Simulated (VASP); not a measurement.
# Si12HO24 (a cell with a defect) in VASP: a series of runs

Runs on Si12HO24 (a cell with a defect). Level: PBE. Tasks: single point.

All numbers are computed with VASP 6.6.1; they aren't measurements. Logs are shortened: lines on timing, memory, paths and dates and some standing lists are left out, and cuts for length are marked.

## Step 1: The cell of the first run

The cell holds a defect, 37 atoms: a = 7.454 Å, b = 7.454 Å, c = 10.042 Å, α = 70.32°, β = 70.32°, γ = 71.37°.

## Step 2: Single point, PBE

Input file INCAR:

```
SYSTEM = Si12HO24
PREC     = Accurate       ! precision mode
ENCUT    = 520            ! plane-wave cutoff, eV
EDIFF    = 1E-6           ! SCF threshold, eV
ISMEAR   = -1             ! smearing method
SIGMA    = 0.01           ! smearing width, eV
LREAL    = Auto         
LASPH    = .True.         ! aspherical terms in the spheres
NELM     = 120            ! most SCF steps
ALGO     = Normal         ! electronic algorithm
ISIF     = 2              ! what is computed and relaxed
LWAVE    = .False.        ! write WAVECAR
LCHARG   = .False.        ! write CHGCAR
GGA      = PE             ! functional
NELECT   = 192.0        
NBANDS   = 120            ! bands
GGA_COMPAT= .False.
```

Input file KPOINTS:

```
Automatic mesh
0
Gamma
  1 1 1
  0 0 0
```

Input file POSCAR:

```
Si12HO24
1.0
   -2.5104095100      4.3481568300      5.5092742100
    5.0208190300      0.0000000000      5.5092742100
    5.0208190300      8.6963136500      0.0000000000
Si O H
12 24 1
Direct
    0.4035386338      0.9236630486      0.0413243758
    0.9222453989      0.4162401654      0.3016713145
    0.0059683117     -0.0052389961      0.2653092951
    0.4927426675      0.4980352085      0.0190889625
    0.1148776215      0.5669170863      0.4614756605
    0.5970161325      0.0652714686      0.2046482335
    0.4010602214      0.9316053385      0.5346642780
    0.8930679959      0.4408265826      0.7891483185
   -0.0119994718     -0.0160296286      0.7561380431
    0.5174380792      0.4976526182      0.5304582226
    0.0857422621      0.5655446158      0.9652815590
    0.5901155039      0.0583288943      0.7086642098
    0.0839361003      0.4521415912      0.3614013706
    0.5675591058      0.9741009526      0.0884525362
    0.0901423337      0.7993457936      0.3830690946
    0.5651389452      0.3026494091      0.1403715740
    0.1803615194      0.0257260625      0.1147343423
    0.7007245887      0.5083755116      0.3886533685
    0.3291415658      0.4672393789      0.5004009777
    0.8163307022      0.9731093627      0.2301471821
    0.4301991438      0.6875647876      0.0837884515
    0.9461996347      0.1828149619      0.3319993634
    0.4332691592      0.0103731259      0.3593639641
    0.9421903242      0.5272202899      0.1290239465
    0.0473369012      0.4475153963      0.8676254139
    0.5417404754      1.0186659724      0.5790628828
    0.0461785807      0.8049928842      0.8912837785
    0.5994766155      0.2990637024      0.6649016920
    0.1741765388      0.0142132491      0.6180356769
    0.6702199321      0.5294241132      0.8687458765
    0.3122158507      0.4789172158      0.9720513607
    0.8127704698      0.9435116884      0.7168880725
    0.4547996585      0.6919205371      0.5897078883
    0.8739133684      0.2146930018      0.7860593458
    0.4327445653      0.0119283457      0.8636268269
    0.9454237072      0.5463050916      0.6167463210
    0.7364576083      0.2744417929      0.7239513286
```

Potentials or basis: VASP PAW PBE potentials, release 64 (Si, O, H).

The run is started by

```console
> cat potpaw_PBE.64/Si/POTCAR potpaw_PBE.64/O/POTCAR potpaw_PBE.64/H/POTCAR > POTCAR
> mpirun -np 1 vasp_gam > vasp.out
```

OUTCAR:

```text
SYSTEM = Si12HO24
   PREC = Accurate
   ENCUT = 520
   EDIFF = 1E-6
   ISMEAR = -1
   LREAL = Auto
   LASPH = .True.
   NELM = 120
   ISIF = 2
   GGA = PE
   NELECT = 192.0

 ion  position               nearest neighbor table
   1  0.404  0.924  0.041-  17 1.62  21 1.63  14 1.63  35 1.64   3 3.07   4 3.10  12 3.10   6 3.10

   2  0.922  0.416  0.302-  22 1.62  24 1.63  18 1.63  13 1.64   5 3.11  11 3.11   3 3.12  10 3.14

   3  0.006  0.995  0.265-  22 1.63  17 1.63  20 1.63  15 1.63   1 3.07   2 3.12   5 3.15
   4  0.493  0.498  0.019-  21 1.62  16 1.63  31 1.63  30 1.64   1 3.10   8 3.10  11 3.11   6 3.13

   5  0.115  0.567  0.461-  15 1.62  13 1.63  36 1.64  19 1.65   8 3.11   2 3.11   3 3.15
   6  0.597  0.065  0.205-  20 1.63  16 1.63  14 1.64  23 1.64   7 3.09   1 3.10   4 3.13
   7  0.401  0.932  0.535-  23 1.62  26 1.63  29 1.63  33 1.64  10 3.08  12 3.09   6 3.09   9 3.13

   8  0.893  0.441  0.789-  36 1.61  30 1.61  25 1.62  34 1.75   4 3.10   5 3.11  11 3.12
   9  0.988  0.984  0.756-  29 1.61  27 1.62  32 1.62  34 1.74  12 3.01   7 3.13  11 3.14
  10  0.517  0.498  0.530-  18 1.61  33 1.62  19 1.63  28 1.74   7 3.08  12 3.13   2 3.14
  11  0.086  0.566  0.965-  31 1.62  24 1.62  27 1.66  25 1.66   4 3.11   2 3.11   8 3.12   9 3.14

  12  0.590  0.058  0.709-  26 1.60  35 1.61  32 1.62  28 1.72   9 3.01   7 3.09   1 3.10  10 3.13

  13  0.084  0.452  0.361-   5 1.63   2 1.64
  14  0.568  0.974  0.088-   1 1.63   6 1.64
  15  0.090  0.799  0.383-   5 1.62   3 1.63
  16  0.565  0.303  0.140-   4 1.63   6 1.63
  17  0.180  0.026  0.115-   1 1.62   3 1.63
  18  0.701  0.508  0.389-  10 1.61   2 1.63
  19  0.329  0.467  0.500-  10 1.63   5 1.65
  20  0.816  0.973  0.230-   6 1.63   3 1.63
  21  0.430  0.688  0.084-   4 1.62   1 1.63
  22  0.946  0.183  0.332-   2 1.62   3 1.63
  23  0.433  0.010  0.359-   7 1.62   6 1.64
  24  0.942  0.527  0.129-  11 1.62   2 1.63
  25  0.047  0.448  0.868-   8 1.62  11 1.66
  26  0.542  0.019  0.579-  12 1.60   7 1.63
  27  0.046  0.805  0.891-   9 1.62  11 1.66
  28  0.599  0.299  0.665-  37 1.28  12 1.72  10 1.74
  29  0.174  0.014  0.618-   9 1.61   7 1.63
  30  0.670  0.529  0.869-   8 1.61   4 1.64
  31  0.312  0.479  0.972-  11 1.62   4 1.63
  32  0.813  0.944  0.717-   9 1.62  12 1.62
  33  0.455  0.692  0.590-  10 1.62   7 1.64
  34  0.874  0.215  0.786-  37 1.26   9 1.74   8 1.75
  35  0.433  0.012  0.864-  12 1.61   1 1.64
  36  0.945  0.546  0.617-   8 1.61   5 1.64
  37  0.736  0.274  0.724-  34 1.26  28 1.28

  LATTYP: Found a base centered monoclinic cell.
 ALAT       =    12.1085520629
 B/A-ratio  =     0.7181959996
 C/A-ratio  =     0.8293013073
 COS(beta)  =    -0.4146506542

  Lattice vectors:

 A1 = (   2.5104095100,  -4.3481568300,  -5.5092742100)
 A2 = (  -5.0208190300,   0.0000000000,  -5.5092742100)
 A3 = (   5.0208190300,   8.6963136500,   0.0000000000)

Analysis of symmetry for initial positions (statically):
=====================================================================
 Subroutine PRICEL returns:
 Original cell was already a primitive cell.

 Routine SETGRP: Setting up the symmetry group for a
 base centered monoclinic supercell.

 Subroutine GETGRP returns: Found  1 space group operations
 (whereof  1 operations were pure point group operations)
 out of a pool of  4 trial point group operations.

The static configuration has the point symmetry C_1 .

Analysis of symmetry for dynamics (positions and initial velocities):
=====================================================================
 Subroutine PRICEL returns:
 Original cell was already a primitive cell.

 Routine SETGRP: Setting up the symmetry group for a
 base centered monoclinic supercell.

 Subroutine GETGRP returns: Found  1 space group operations
 (whereof  1 operations were pure point group operations)
 out of a pool of  4 trial point group operations.

The dynamic configuration has the point symmetry C_1 .

 Subroutine INISYM returns: Found  1 space group operations
 (whereof  1 operations are pure point group operations),
 and found     1 'primitive' translations

----------------------------------------------------------------------------------------

                                     Primitive cell

  volume of cell :     481.0987

  direct lattice vectors                    reciprocal lattice vectors
    -2.510409510  4.348156830  5.509274210    -0.099585346  0.057495626  0.090756056
     5.020819030  0.000000000  5.509274210     0.099585346 -0.057495626  0.090756056
     5.020819030  8.696313650  0.000000000     0.049792673  0.086243439 -0.045378028

  length of vectors
     7.453906764  7.453906764 10.041638055     0.146491126  0.146491126  0.109436770

  position of ions in fractional coordinates (direct lattice)
     0.403538634  0.923663049  0.041324376
     0.922245399  0.416240165  0.301671314
     0.005968312  0.994761004  0.265309295
     0.492742668  0.498035208  0.019088962
     0.114877621  0.566917086  0.461475660
     0.597016133  0.065271469  0.204648234
[... 29 lines left out ...]
     0.945423707  0.546305092  0.616746321
     0.736457608  0.274441793  0.723951329

  ion indices of the primitive-cell ions
   primitive index   ion index
                 1           1
                 2           2
                 3           3
                 4           4
                 5           5
                 6           6
[... 29 lines left out ...]
                36          36
                37          37

----------------------------------------------------------------------------------------

 KPOINTS: Automatic mesh

Automatic generation of k-mesh.
 Grid dimensions read from file:
 generate k-points for:    1    1    1

 Generating k-lattice:

  Cartesian coordinates                     Fractional coordinates (reciprocal lattice)
    -0.099585346  0.057495626  0.090756056     1.000000000  0.000000000  0.000000000
     0.099585346 -0.057495626  0.090756056    -0.000000000  1.000000000  0.000000000
     0.049792673  0.086243439 -0.045378028     0.000000000  0.000000000  1.000000000

  Length of vectors
     0.146491126  0.146491126  0.109436770

  Shift w.r.t. Gamma in fractional coordinates (k-lattice)
     0.000000000  0.000000000  0.000000000

 Subroutine IBZKPT returns following result:
 ===========================================

 Found      1 irreducible k-points:

 Following reciprocal coordinates:
            Coordinates               Weight
  0.000000  0.000000  0.000000      1.000000
   k-points           NKPTS =      1   k-points in BZ     NKDIM =      1   number of bands    NBANDS=    120
   number of dos      NEDOS =    301   number of ions     NIONS =     37
   total plane-waves  NPLWV = 250880
   dimension x,y,z NGX =    56 NGY =   56 NGZ =   80
   dimension x,y,z NGXF=   112 NGYF=  112 NGZF=  160
   ions per type =              12  24   1
   NGX,Y,Z   is equivalent  to a cutoff of  12.49, 12.49, 13.24 a.u.
   NGXF,Y,Z  is equivalent  to a cutoff of  24.98, 24.98, 26.49 a.u.
 SYSTEM =  Si12HO24
   PREC   = accura    normal or accurate (medium, high low for compatibility)
   ISTART =      0    job   : 0-new  1-cont  2-samecut
   ICHARG =      2    charge: 1-file 2-atom 10-const
   ISPIN  =      1    spin polarized calculation?
   LNONCOLLINEAR =      F non collinear calculations
   LSORBIT =      F    spin-orbit coupling
   LASPH  =      T    aspherical Exc in radial PAW
   ENCUT  =  520.0 eV  38.22 Ry    6.18 a.u.  13.86 13.86 18.67*2*pi/ulx,y,z
   NELM   =    120;   NELMIN=  2; NELMDL= -5     # of ELM steps
   EDIFF  = 0.1E-05   stopping-criterion for ELM
   LREAL  =      T    real-space projection
   EDIFFG = 0.1E-04   stopping-criterion for IOM
   NSW    =      0    number of steps for IOM
   IBRION =     -1    ionic relax: 0-MD 1-quasi-New 2-CG
   NFREE  =      0    steps in history (QN), initial steepest desc. (CG)
   ISIF   =      2    stress and relaxation
   ISYM   =      2    0-nonsym 1-usesym 2-fastsym
   POTIM  = 0.5000    time-step for ionic-motion
   TEBEG  =    0.0;   TEEND  =   0.0 temperature during run
   PSTRESS=    0.0 pullay stress
   NELECT =     192.0000    total number of electrons
   NUPDOWN=      -1.0000    fix difference up-down
   EMIN   =  10.00;   EMAX   =-10.00  energy-range for DOS
   EFERMI =   0.00;   METHOD = LEGACY
   ISMEAR =    -1;   SIGMA  =   0.01  broadening in eV -4-tet -1-fermi 0-gaus
   EFERMI_NEDOS =   21; number of points for ismear=-14 and -15
   IALGO  =     38    algorithm
   IMIX   =      4    mixing-type and parameters
     AMIX     =   0.40;   BMIX     =  1.00
     AMIX_MAG =   1.60;   BMIX_MAG =  1.00
  volume/ion in A,a.u.               =      13.00        87.75
  Fermi-wavevector in a.u.,A,eV,Ry     =   1.205306  2.277697 19.766023  1.452762
  Thomas-Fermi vector in A             =   2.341006
   LORBIT       =      0    0 simple, 1 ext, 2 COOP (PROOUT), +10 PAW based schemes
   GGA     = PE    functional components
   LHFCALC =     F    Hartree Fock is set to
   AEXX    =    0.0000 exact exchange contribution
   IVDW    =     0    specifies the selected vdW correction
   LEPSILON=     F    determine dielectric tensor
   LRPA    =     F    only Hartree local field effects (RPA)
 non-spin polarized calculation
  energy-cutoff  :      520.00
  volume of cell :      481.10
 maximum number of plane-waves:      6470
 NGX is ok and might be reduce to    54

 number of electron     192.0000000 magnetization

 Free energy of the ion-electron system (eV)
  ---------------------------------------------------
  ext. energy  EPLUGINS =         0.00000000
  ---------------------------------------------------
  free energy    TOTEN  =      -289.75940089 eV

  energy without entropy =     -289.75940089  energy(sigma->0) =     -289.75940089

 E-fermi :   0.9380     XC(G=0):  -8.9022

 val. band max:        0.6549384525   @ k =   0.0000   0.0000   0.0000
 cond. band min:       6.0460954890   @ k =   0.0000   0.0000   0.0000
 fundamental gap:      5.3911570365
 Fermi energy:         0.9379673856

 k-point     1 :       0.0000    0.0000    0.0000
  band No.  band energies     occupation
      1     -19.0920      2.00000
      2     -18.2661      2.00000
      3     -18.1456      2.00000
      4     -17.9925      2.00000
      5     -17.8427      2.00000
      6     -17.7064      2.00000
[... 100 lines left out ...]
    107       9.8327      0.00000
    108       9.9290      0.00000
 [bands above 108 left out]

------------------------ aborting loop because EDIFF is reached ----------------------------------------

  FORCE on cell =-STRESS in cart. coord.  units (eV):
  Direction    XX          YY          ZZ          XY          YZ          ZX
  --------------------------------------------------------------------------------------
  -------------------------------------------------------------------------------------
  Total      -11.2034063    -15.9446865    -10.2407827      2.7941104     -1.2002880     -3.0067285
  in kB      -37.3101092    -53.0997431    -34.1043350      9.3050774     -3.9972556    -10.0131484
  external PRESSURE =     -41.5047291 kB  Pullay stress =       0.0000000 kB

 VOLUME and BASIS-vectors are now :
 -----------------------------------------------------------------------------
  energy-cutoff  :      520.00
  volume of cell :      481.10
      direct lattice vectors                 reciprocal lattice vectors
    -2.510409510  4.348156830  5.509274210    -0.099585346  0.057495626  0.090756056
     5.020819030  0.000000000  5.509274210     0.099585346 -0.057495626  0.090756056
     5.020819030  8.696313650  0.000000000     0.049792673  0.086243439 -0.045378028

 POSITION                                       TOTAL-FORCE (eV/Angst)
 -----------------------------------------------------------------------------------
      3.83198      2.11402      7.31192        -0.000402     -0.021177      0.003072
      1.28929      6.63350      7.37408         0.013756     -0.011062     -0.004463
      6.31160      2.33316      5.51329         0.013575      0.018357     -0.006884
      1.35940      2.30853      5.45847         0.002919      0.004473     -0.000014
      4.87498      4.51264      3.75619        -0.013384      0.016845      0.007149
     -0.14354      4.37561      3.64872        -0.010469      0.003972      0.001293
[... 29 lines left out ...]
      3.46607      9.47427      8.21834        -0.017237     -0.003225      0.006367
      3.16394      9.49794      5.56932         0.018953     -0.019924     -0.008789
 -----------------------------------------------------------------------------------
    total drift:                               -0.005553      0.006001      0.007084

  FREE ENERGIE OF THE ION-ELECTRON SYSTEM (eV)
  ---------------------------------------------------
  free  energy   TOTEN  =      -289.7594008926 eV

  energy  without entropy=     -289.7594008926  energy(sigma->0) =     -289.75940089
```

Wall time 1.9 min (1 thread of Intel Xeon 8481C, shared host); peak memory 0.51 GiB.

What came out:

```
Free energy   : -289.7594 eV
Largest force : 0.034 eV/Å
```

Forces in eV/Å, atoms in the order of the input:
```
Si   0.000 -0.021  0.003
Si   0.014 -0.011 -0.004
Si   0.014  0.018 -0.007
Si   0.003  0.004  0.000
Si  -0.013  0.017  0.007
Si  -0.010  0.004  0.001
Si   0.024 -0.006  0.003
Si  -0.012 -0.013 -0.012
Si   0.015  0.012  0.022
Si  -0.004  0.026 -0.021
Si  -0.010 -0.011  0.001
Si  -0.013 -0.029 -0.006
O    0.010 -0.007 -0.007
O    0.011 -0.005 -0.005
O   -0.011 -0.013 -0.004
O   -0.012 -0.008 -0.007
O    0.004  0.008 -0.003
O   -0.021  0.013  0.009
O    0.014 -0.013  0.001
O    0.012  0.002  0.008
O   -0.001 -0.009  0.008
O   -0.002 -0.011  0.004
O   -0.016 -0.001  0.010
O   -0.004  0.012  0.000
O    0.018  0.007  0.010
O    0.002 -0.003 -0.012
O   -0.013  0.008 -0.017
O   -0.008 -0.009  0.009
O   -0.013  0.009  0.002
O    0.012  0.014 -0.018
O    0.005  0.011  0.009
O    0.010  0.000  0.001
O    0.007 -0.006  0.006
O   -0.011  0.013  0.012
O    0.000  0.021 -0.003
O   -0.017 -0.003  0.006
H    0.019 -0.020 -0.009
```

Levels at points of the mesh, in eV from the Fermi level:
```
           k point  band 94  band 95  band 96  band 97  band 98  band 99
(0.00, 0.00, 0.00)    -0.38    -0.32    -0.28     5.11     7.10     7.42
```

Caveat: the k points lie up to 0.92 Å⁻¹ apart, too coarse for converged energies, forces and pressures; the cell carries a net charge on a neutralising background, which shifts energy and pressure; the cell is charged against a uniform background, so pressure and absolute levels hang on convention.

(Part 1 of 2 ends here.)
